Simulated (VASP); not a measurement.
# ZnInGaO4 (R3m) in VASP: single point with PBE

Aim: the single point of ZnInGaO4 with PBE.

All numbers are computed with VASP 6.6.1; they aren't measurements. Logs are shortened: lines on timing, memory, paths and dates and some standing lists are left out, and cuts for length are marked.

**1. The cell of the first run**

The structure is trigonal, space group R3m (No. 160). The conventional cell has a = 3.361 Å, b = 3.361 Å, c = 26.140 Å, α = 90.00°, β = 90.00°, γ = 120.00°. Zn (site symmetry 3m) has 5 O at 2.01 to 2.53 Å within 2.7 Å. In (site symmetry 3m) has 7 O at 2.12 to 2.86 Å within 2.9 Å. Ga (site symmetry 3m) has 5 O at 1.94 to 2.00 Å within 2.6 Å. O (site symmetry 3m) has 1 Zn at 2.01 Å and 3 In at 2.35 Å within 2.7 Å. Within 2.6 Å of O (site symmetry 3m) lie 1 Ga at 1.98 Å and 3 In at 2.12 Å. Within 2.6 Å of O (site symmetry 3m) lie 3 Ga at 1.94 Å and 1 Zn at 2.53 Å. O (site symmetry 3m) has 1 Ga at 2.00 Å and 3 Zn at 2.02 Å and 3 O at 2.76 Å within 2.8 Å.

**2. Single point, PBE (atom 2 (In) moved +0.250 Å along Cartesian [0 0 1])**

The input, INCAR:

```
ALGO = Normal
EDIFF = 1E-6
ENCUT = 520
GGA = PE
ISIF = 2
ISMEAR = 0
LASPH = True
LCHARG = True
LELF = True
LREAL = False
LVHAR = True
LWAVE = False
NBANDS = 40
NELM = 60
PREC = Accurate
SIGMA = 0.05
```

The input, KPOINTS:

```
k-points
0
Gamma
  12 12 12
```

The input, POSCAR:

```
ZnInGaO4
1.0
    1.6803268679      0.9701371695      8.7134054620
   -1.6803268679      0.9701371695      8.7134054620
    0.0000000000     -1.9402743390      8.7134054620
Zn In Ga O
1 1 1 4
Direct
    0.2183820000      0.2183820000      0.2183820000
    0.0123318076      0.0123318076      0.0123318076
    0.7870340000      0.7870340000      0.7870340000
    0.2951430000      0.2951430000      0.2951430000
    0.7113580000      0.7113580000      0.7113580000
    0.1217170000      0.1217170000      0.1217170000
    0.8635990000      0.8635990000      0.8635990000
```

Potentials or basis: VASP PAW PBE potentials, release 64 (Zn, In_d, Ga_d, O).

The run is started by

```
cat potpaw_PBE.64/Zn/POTCAR potpaw_PBE.64/In_d/POTCAR potpaw_PBE.64/Ga_d/POTCAR potpaw_PBE.64/O/POTCAR > POTCAR
mpirun -np 1 vasp_std > vasp.out
```

OUTCAR:

```text
EDIFF = 1E-6
   ENCUT = 520
   GGA = PE
   ISIF = 2
   ISMEAR = 0
   LASPH = True
   LREAL = False
   NELM = 60
   PREC = Accurate

 ion  position               nearest neighbor table
   1  0.218  0.218  0.218-   4 2.01   7 2.02   7 2.02   7 2.02
   2  0.012  0.012  0.012-   5 2.12   5 2.12   5 2.12   4 2.35   4 2.35   4 2.35   6 2.86   3 3.43
                             3 3.43   3 3.43
   3  0.787  0.787  0.787-   6 1.94   6 1.94   6 1.94   5 1.98   7 2.00   2 3.43   2 3.43   2 3.43

   4  0.295  0.295  0.295-   1 2.01   2 2.35   2 2.35   2 2.35
   5  0.711  0.711  0.711-   3 1.98   2 2.12   2 2.12   2 2.12
   6  0.122  0.122  0.122-   3 1.94   3 1.94   3 1.94   2 2.86
   7  0.864  0.864  0.864-   3 2.00   1 2.02   1 2.02   1 2.02

  LATTYP: Found a trigonal (rhomboedric) cell.
 ALAT       =     8.9268191007
 COS(alpha) =     0.9291362598

  Lattice vectors:

 A1 = (   1.6803268679,   0.9701371695,   8.7134054620)
 A2 = (  -1.6803268679,   0.9701371695,   8.7134054620)
 A3 = (   0.0000000000,  -1.9402743390,   8.7134054620)

Analysis of symmetry for initial positions (statically):
=====================================================================
 Subroutine PRICEL returns:
 Original cell was already a primitive cell.

 Routine SETGRP: Setting up the symmetry group for a
 trigonal (rhombohedral) supercell.

 Subroutine GETGRP returns: Found  6 space group operations
 (whereof  6 operations were pure point group operations)
 out of a pool of 12 trial point group operations.

The static configuration has the point symmetry C_3v.

Analysis of symmetry for dynamics (positions and initial velocities):
=====================================================================
 Subroutine PRICEL returns:
 Original cell was already a primitive cell.

 Routine SETGRP: Setting up the symmetry group for a
 trigonal (rhombohedral) supercell.

 Subroutine GETGRP returns: Found  6 space group operations
 (whereof  6 operations were pure point group operations)
 out of a pool of 12 trial point group operations.

The dynamic configuration has the point symmetry C_3v.

 Subroutine INISYM returns: Found  6 space group operations
 (whereof  6 operations are pure point group operations),
 and found     1 'primitive' translations

----------------------------------------------------------------------------------------

                                     Primitive cell

  volume of cell :      85.2248

  direct lattice vectors                    reciprocal lattice vectors
     1.680326868  0.970137169  8.713405462     0.297561153  0.171797012  0.038255230
    -1.680326868  0.970137169  8.713405462    -0.297561153  0.171797012  0.038255230
     0.000000000 -1.940274339  8.713405462     0.000000000 -0.343594023  0.038255230

  length of vectors
     8.926819101  8.926819101  8.926819101     0.345717103  0.345717103  0.345717103

  position of ions in fractional coordinates (direct lattice)
     0.218382000  0.218382000  0.218382000
     0.012331808  0.012331808  0.012331808
     0.787034000  0.787034000  0.787034000
     0.295143000  0.295143000  0.295143000
     0.711358000  0.711358000  0.711358000
     0.121717000  0.121717000  0.121717000
     0.863599000  0.863599000  0.863599000

  ion indices of the primitive-cell ions
   primitive index   ion index
                 1           1
                 2           2
                 3           3
                 4           4
                 5           5
                 6           6
                 7           7

----------------------------------------------------------------------------------------

 KPOINTS: k-points

Automatic generation of k-mesh.
 Grid dimensions read from file:
 generate k-points for:   12   12   12

 Generating k-lattice:

  Cartesian coordinates                     Fractional coordinates (reciprocal lattice)
     0.024796763  0.014316418  0.003187936     0.083333333  0.000000000  0.000000000
    -0.024796763  0.014316418  0.003187936     0.000000000  0.083333333  0.000000000
     0.000000000 -0.028632835  0.003187936     0.000000000  0.000000000  0.083333333

  Length of vectors
     0.028809759  0.028809759  0.028809759

  Shift w.r.t. Gamma in fractional coordinates (k-lattice)
     0.000000000  0.000000000  0.000000000

 Subroutine IBZKPT returns following result:
 ===========================================

 Found    189 irreducible k-points:

 Following reciprocal coordinates:
            Coordinates               Weight
  0.000000  0.000000  0.000000      1.000000
  0.083333  0.000000  0.000000      6.000000
  0.166667  0.000000  0.000000      6.000000
  0.250000  0.000000 -0.000000      6.000000
  0.333333 -0.000000 -0.000000      6.000000
  0.416667 -0.000000 -0.000000      6.000000
[... 16 lines left out ...]
  0.500000  0.166667  0.000000     12.000000
 -0.416667  0.166667  0.000000     12.000000
 [... further k-points ...]
   k-points           NKPTS =    189   k-points in BZ     NKDIM =    189   number of bands    NBANDS=     40
   number of dos      NEDOS =    301   number of ions     NIONS =      7
   total plane-waves  NPLWV = 343000
   dimension x,y,z NGX =    70 NGY =   70 NGZ =   70
   dimension x,y,z NGXF=   140 NGYF=  140 NGZF=  140
   ions per type =               1   1   1   4
   NGX,Y,Z   is equivalent  to a cutoff of  13.04, 13.04, 13.04 a.u.
   NGXF,Y,Z  is equivalent  to a cutoff of  26.07, 26.07, 26.07 a.u.
 SYSTEM =  unknown system
   PREC   = accura    normal or accurate (medium, high low for compatibility)
   ISTART =      0    job   : 0-new  1-cont  2-samecut
   ICHARG =      2    charge: 1-file 2-atom 10-const
   ISPIN  =      1    spin polarized calculation?
   LNONCOLLINEAR =      F non collinear calculations
   LSORBIT =      F    spin-orbit coupling
   LASPH  =      T    aspherical Exc in radial PAW
   ENCUT  =  520.0 eV  38.22 Ry    6.18 a.u.  16.60 16.60 16.60*2*pi/ulx,y,z
   NELM   =     60;   NELMIN=  2; NELMDL= -5     # of ELM steps
   EDIFF  = 0.1E-05   stopping-criterion for ELM
   LREAL  =      F    real-space projection
   EDIFFG = 0.1E-04   stopping-criterion for IOM
   NSW    =      0    number of steps for IOM
   IBRION =     -1    ionic relax: 0-MD 1-quasi-New 2-CG
   NFREE  =      0    steps in history (QN), initial steepest desc. (CG)
   ISIF   =      2    stress and relaxation
   ISYM   =      2    0-nonsym 1-usesym 2-fastsym
   POTIM  = 0.5000    time-step for ionic-motion
   TEBEG  =    0.0;   TEEND  =   0.0 temperature during run
   PSTRESS=    0.0 pullay stress
   NELECT =      62.0000    total number of electrons
   NUPDOWN=      -1.0000    fix difference up-down
   EMIN   =  10.00;   EMAX   =-10.00  energy-range for DOS
   EFERMI =   0.00;   METHOD = LEGACY
   ISMEAR =     0;   SIGMA  =   0.05  broadening in eV -4-tet -1-fermi 0-gaus
   EFERMI_NEDOS =   21; number of points for ismear=-14 and -15
   IALGO  =     38    algorithm
   IMIX   =      4    mixing-type and parameters
     AMIX     =   0.40;   BMIX     =  1.00
     AMIX_MAG =   1.60;   BMIX_MAG =  1.00
  volume/ion in A,a.u.               =      12.17        82.16
  Fermi-wavevector in a.u.,A,eV,Ry     =   1.472369  2.782374 29.495673  2.167871
  Thomas-Fermi vector in A             =   2.587392
   LORBIT       =      0    0 simple, 1 ext, 2 COOP (PROOUT), +10 PAW based schemes
   GGA     = PE    functional components
   LHFCALC =     F    Hartree Fock is set to
   AEXX    =    0.0000 exact exchange contribution
   IVDW    =     0    specifies the selected vdW correction
   LEPSILON=     F    determine dielectric tensor
   LRPA    =     F    only Hartree local field effects (RPA)
 non-spin polarized calculation
 Gauss-broadening in eV      SIGMA  =   0.05
  energy-cutoff  :      520.00
  volume of cell :       85.22
 maximum number of plane-waves:      2312
 NGX is ok and might be reduce to    70

 number of electron      62.0000002 magnetization

 Free energy of the ion-electron system (eV)
  ---------------------------------------------------
  ext. energy  EPLUGINS =         0.00000000
  ---------------------------------------------------
  free energy    TOTEN  =       -37.32319786 eV

  energy without entropy =      -37.32319786  energy(sigma->0) =      -37.32319786

 E-fermi :   4.2596     XC(G=0): -11.0042

 val. band max:        3.9686162757   @ k =   0.0000   0.0000   0.0000
 cond. band min:       4.5795385512   @ k =   0.0000   0.0000   0.0000
 fundamental gap:      0.6109222755
 Fermi energy:         4.2595654998

 k-point     1 :       0.0000    0.0000    0.0000
  band No.  band energies     occupation
      1     -15.5760      2.00000
      2     -14.7629      2.00000
      3     -13.3841      2.00000
      4     -12.0481      2.00000
      5     -10.2627      2.00000
      6     -10.2627      2.00000
[... 32 lines left out ...]
     39      15.4851      0.00000
     40      15.4879      0.00000

 k-point     2 :       0.0833    0.0000    0.0000
  band No.  band energies     occupation
      1     -15.5379      2.00000
      2     -14.7481      2.00000
      3     -13.3663      2.00000
      4     -12.0571      2.00000
      5     -10.2508      2.00000
      6     -10.2485      2.00000
[... 32 lines left out ...]
     39      15.1798      0.00000
     40      15.5946      0.00000

 k-point     3 :       0.1667    0.0000    0.0000
  band No.  band energies     occupation
      1     -15.4318      2.00000
      2     -14.7117      2.00000
      3     -13.3179      2.00000
      4     -12.0714      2.00000
      5     -10.2117      2.00000
      6     -10.2092      2.00000
[... 32 lines left out ...]
     39      14.7618      0.00000
     40      15.3191      0.00000

 k-point     4 :       0.2500    0.0000   -0.0000
  band No.  band energies     occupation
      1     -15.2813      2.00000
      2     -14.6727      2.00000
      3     -13.2512      2.00000
      4     -12.0678      2.00000
      5     -10.1542      2.00000
      6     -10.1380      2.00000
[... 32 lines left out ...]
     39      14.4886      0.00000
     40      15.1322      0.00000
[... 772 lines left out ...]
     39      14.5112      0.00000
     40      14.7825      0.00000

 k-point    23 :       0.5000    0.1667    0.0000
  band No.  band energies     occupation
      1     -14.9468      2.00000
      2     -14.6496      2.00000
      3     -13.1147      2.00000
      4     -12.0025      2.00000
      5     -10.0646      2.00000
      6      -9.9556      2.00000
[... 32 lines left out ...]
     39      14.3330      0.00000
     40      14.5381      0.00000

 k-point    24 :      -0.4167    0.1667    0.0000
  band No.  band energies     occupation
      1     -14.9001      2.00000
      2     -14.6570      2.00000
      3     -13.0984      2.00000
      4     -11.9889      2.00000
      5     -10.0474      2.00000
      6      -9.9595      2.00000
[... 32 lines left out ...]
     39      14.2777      0.00000
     40      14.4181      0.00000

 [... further k-points ...]

------------------------ aborting loop because EDIFF is reached ----------------------------------------

  FORCE on cell =-STRESS in cart. coord.  units (eV):
  Direction    XX          YY          ZZ          XY          YZ          ZX
  --------------------------------------------------------------------------------------
  -------------------------------------------------------------------------------------
  Total        1.9710869      1.9710869     -1.1957039      0.0000000      0.0000000      0.0000000
  in kB       37.0552946     37.0552946    -22.4785424      0.0000000      0.0000000      0.0000000
  external PRESSURE =      17.2106822 kB  Pullay stress =       0.0000000 kB

 VOLUME and BASIS-vectors are now :
 -----------------------------------------------------------------------------
  energy-cutoff  :      520.00
  volume of cell :       85.22
      direct lattice vectors                 reciprocal lattice vectors
     1.680326868  0.970137169  8.713405462     0.297561153  0.171797012  0.038255230
    -1.680326868  0.970137169  8.713405462    -0.297561153  0.171797012  0.038255230
     0.000000000 -1.940274339  8.713405462     0.000000000 -0.343594023  0.038255230

 POSITION                                       TOTAL-FORCE (eV/Angst)
 -----------------------------------------------------------------------------------
      0.00000      0.00000      5.70855         0.000000     -0.000000      0.980744
      0.00000      0.00000      0.32236         0.000000     -0.000000     -3.883018
      0.00000      0.00000     20.57324         0.000000      0.000000      1.148539
      0.00000      0.00000      7.71510         0.000000      0.000000      1.408024
      0.00000      0.00000     18.59505         0.000000     -0.000000      1.688117
      0.00000      0.00000      3.18171         0.000000     -0.000000     -0.665989
      0.00000      0.00000     22.57466         0.000000      0.000000     -0.676416
 -----------------------------------------------------------------------------------
    total drift:                               -0.000000      0.000000      0.000631

  FREE ENERGIE OF THE ION-ELECTRON SYSTEM (eV)
  ---------------------------------------------------
  free  energy   TOTEN  =       -37.3231978568 eV

  energy  without entropy=      -37.3231978568  energy(sigma->0) =      -37.32319786
```

Run time: 1.7 h. Hardware: 1 thread of Intel Xeon Platinum 8259CL at 2.50GHz (Skylake/Cascade Lake), shared host; peak memory 1.1 GiB.

Results:

- Free energy: -37.3232 eV
- Pressure: 1.7 GPa
- Largest force: 3.883 eV/Å
- Band gap on the k mesh: 0.61 eV

Forces in eV/Å, atoms in the order of the input:
```
Zn   0.000  0.000  0.981
In   0.000  0.000 -3.883
Ga   0.000  0.000  1.149
O    0.000  0.000  1.408
O    0.000  0.000  1.688
O    0.000  0.000 -0.666
O    0.000  0.000 -0.676
```

Caveat: the cell differs from its parent crystal (atom 2 (In) moved +0.250 Å along Cartesian [0 0 1]); the stress differs along the axes, from -2 to 4 GPa; semilocal functionals underestimate gaps, and a narrow one can read as zero; spin-orbit coupling is left out, which moves the levels of the heavy elements; forces of over 1 eV/Å act on the atoms, so gaps and moduli don't describe the material at rest. A k mesh can miss the band edges.
